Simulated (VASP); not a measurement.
Wanted: the native input for a VASP 6.6.1 run.

- Task: single point
- Functional: PBE
- Potentials or basis: VASP PAW PBE potentials, release 64 (Sn_d, O)
- Cutoff: 520 eV
- k mesh: 6 × 6 × 1
- Occupations: fermi-dirac, width 0.05 eV
- Spin: no spin polarisation
- Dipole correction: yes
- Further INCAR settings: ALGO = Normal; EDIFF = 1e-06; NBANDS = 20; NELMDL = -8

The structure of SnO2 lies in POSCAR:

```
SnO2
1.0
    3.0620983143      0.0000000000      0.0000000000
   -1.5310491572      2.6518549290      0.0000000000
    0.0000000000      0.0000000000     28.8864204808
Sn O
1 2
Direct
    0.3333333333      0.6666666667      0.3115650832
    0.6666666667      0.3333333333      0.3533667837
    0.6666666667      0.3333333333      0.2697633827
```

One way to write it, as run:

INCAR

```
PREC = Accurate ; ENCUT = 520
EDIFF = 1E-6 ; ISMEAR = -1
SIGMA = 0.05 ; LREAL = False
LASPH = True ; NELM = 120
ALGO = Normal ; ISIF = 2
LWAVE = False ; LCHARG = False
LDIPOL = True ; IDIPOL = 3
DIPOL = 0.5 0.5 0.312 ; GGA = PE
NBANDS = 20 ; GGA_COMPAT = False
NELMDL = -8
```

KPOINTS

```
Automatic mesh
0
Gamma
  6 6 1
```

Potentials or basis: VASP PAW PBE potentials, release 64 (Sn_d, O).

Command:

```sh
$ cat potpaw_PBE.64/Sn_d/POTCAR potpaw_PBE.64/O/POTCAR > POTCAR
$ mpirun -np 1 vasp_std > vasp.out
```

Results of the run:

* Largest force: 0.722 eV/Å
* Band gap on the k mesh: 0.64 eV (least direct gap 1.35 eV)

Caveat: semilocal functionals underestimate gaps, and a narrow one can read as zero; spin-orbit coupling is left out, which moves the levels of the heavy elements.

Wall time 37 s on 1 thread of Intel(R) Xeon(R) Platinum 8375C CPU @ 2.90GHz (Ice Lake), with other jobs on the host, peak memory 0.34 GiB.
